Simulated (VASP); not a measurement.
Si15SnC15 (a cell with a defect), 31 atoms in the cell. The cell holds a defect, 31 atoms: a = 7.586 Å, b = 7.586 Å, c = 7.586 Å, α = 109.47°, β = 109.47°, γ = 109.47°. 

- Program: VASP 6.6.1
- Task: single point
- Functional: PBE
- Potentials or basis: VASP PAW PBE potentials, release 64 (Si, Sn_d, C)
- Cutoff: 520 eV
- k mesh: 1 × 1 × 1, shifted
- Occupations: fermi-dirac, width 0.01 eV
- Spin: no spin polarisation
- Dipole correction: no
- Further INCAR settings: LREAL = Auto; ALGO = Normal; EDIFF = 1e-06; NBANDS = 88

Potentials or basis: VASP PAW PBE potentials, release 64 (Si, Sn_d, C).

Run with:

```console
$ cat potpaw_PBE.64/Si/POTCAR potpaw_PBE.64/Sn_d/POTCAR potpaw_PBE.64/C/POTCAR > POTCAR
$ mpirun -np 1 vasp_std > vasp.out
```

Hardware: 1 thread of Intel Xeon 8481C (shared host).

Problem. Estimate the wall time of this run.

Solution. Wall time 75 s on 1 thread of Intel Xeon 8481C (shared host), peak memory 0.41 GiB. Counts: scf iterations 16, k points 1.
